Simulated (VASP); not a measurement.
Write the native input for VASP 6.6.1 that does the following.

| Item | Value |
| --- | --- |
| Task | single point |
| Functional | PBEsol |
| Potentials or basis | VASP PAW PBE potentials, release 64 (Mn_pv, O) |
| Cutoff | 520 eV |
| k mesh | 6 × 6 × 9 |
| Occupations | fermi-dirac, width 0.05 eV |
| Spin | collinear spin, ferromagnetic start |
| Starting moments | [4.0, 4.0, 0.0, 0.0, 0.0, 0.0] μB |
| Hubbard terms | Mn d U = 5.0 eV |
| Dipole correction | no |
| Further INCAR settings | ALGO = Normal; EDIFF = 1e-07; NBANDS = 38 |

The structure of MnO2 lies in POSCAR:

```
MnO2
1.0
    4.4116261395      0.0000000000      0.0000000000
    0.0000000000      4.4116261395      0.0000000000
    0.0000000000      0.0000000000      2.9365498577
Mn O
2 4
Direct
    0.5000000000      0.5000000000      0.5000000000
    0.0000000000      0.0000000000      0.0000000000
    0.8058604304      0.1941395696      0.5000000000
    0.6941395696      0.6941395696      0.0000000000
    0.1941395696      0.8058604304      0.5000000000
    0.3058604304      0.3058604304      0.0000000000
```

One way to write it, as run:

INCAR

```
SYSTEM = MnO2
  PREC = Accurate
  ENCUT = 520
  EDIFF = 1E-7
  ISMEAR = -1
  SIGMA = 0.05
  LREAL = .FALSE.
  LASPH = .TRUE.
  NELM = 150
  ALGO = Normal
  ISIF = 2
  LWAVE = .FALSE.
  LCHARG = .FALSE.
  ISPIN = 2
  MAGMOM = 4 4 0 0 0 0
  LORBIT = 11
  LMAXMIX = 4
  LDAU = .TRUE.
  LDAUTYPE = 2
  LDAUL = 2 -1
  LDAUU = 5 0
  LDAUJ = 0 0
  LDAUPRINT = 1
  GGA = PS
  NBANDS = 38
```

KPOINTS

```
Automatic mesh
0
G
  6 6 9
  0 0 0
```

Potentials or basis: VASP PAW PBE potentials, release 64 (Mn_pv, O).

Run with:

```console
$ cat potpaw_PBE.64/Mn_pv/POTCAR potpaw_PBE.64/O/POTCAR > POTCAR
$ mpirun -np 1 vasp_std > vasp.out
```

It gave:

```
Pressure                                              : -0.3 GPa
Net moment                                            : 6.07 μB per cell
Site moments                                          : Mn +3.24; O -0.12 μB
Valence electrons inside the program's atomic spheres : Mn 11.62; O 5.01
```

Caveat: the PAW data sets were made with another functional, which shifts forces and pressure a little; the run started ferromagnetic, and an antiferromagnetic order may lie lower in energy.

It took 91 s on 1 thread of Intel(R) Xeon(R) 6975P-C (Granite Rapids) (shared host), peak memory 0.3 GiB.
